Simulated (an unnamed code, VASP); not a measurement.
## NbH2: VASP beside the unnamed code

```xyz
3
Lattice="0.0000 2.2815 2.2815 2.2815 0.0000 2.2815 2.2815 2.2815 0.0000" Properties=species:S:1:pos:R:3 pbc="T T T"
Nb    0.1711   -0.1711   -0.1711
H     0.9696    1.3119    1.3119
H     3.4223    3.4223    3.4223
```

Change from the starting cell: shortest bond scaled by 0.7, PAW files.

Alike in both runs: task electric field gradients; functional r2SCAN; k mesh 11 × 11 × 11; occupations fermi-dirac, width 0.05 eV; no spin polarisation.

|  | VASP | unnamed code |
| --- | --- | --- |
| version | VASP 6.6.1 | unnamed code |
| potentials or method | VASP PAW PBE potentials, release 64 (Nb_sv, H) | PAW with the unnamed code's default frozen-core files, scalar-relativistic |
| plane-wave cutoff (eV) | 440 | 500 |
| valence electrons in the cell | 15 | 15 |

|  | VASP | unnamed code | unnamed code less VASP |
| --- | --- | --- | --- |
| pressure (GPa) | 24.0 | 24.7 | +0.75 |
| traceless stress, the component that is largest in VASP (GPa) | -26.46 | -26.31 | +0.142 |
| rms of the force components (eV/Å) | 5.333 | 5.305 | -0.0285 |
| size of Vzz on the site where it differs most (V/Å²) | 72.7 | 69.0 | -3.69 |

VASP's potentials were made for PBE, not for r2SCAN. Atom by atom the forces differ by 0.029 eV/Å (rms over components).

Run times:

- unnamed code: 6.3 s of wall time on 1 thread of an Intel Xeon 6975P-C (Granite Rapids), started by `dft run input.yaml --threads 1 --pin off --max-ram 3072MiB --backend cpu --events-out ev --progress --plain --runs-dir out`.

Each time is that of a single run on a host shared with other jobs, which can slow it. A time includes anything else that the run computed. The unnamed code was a development build.
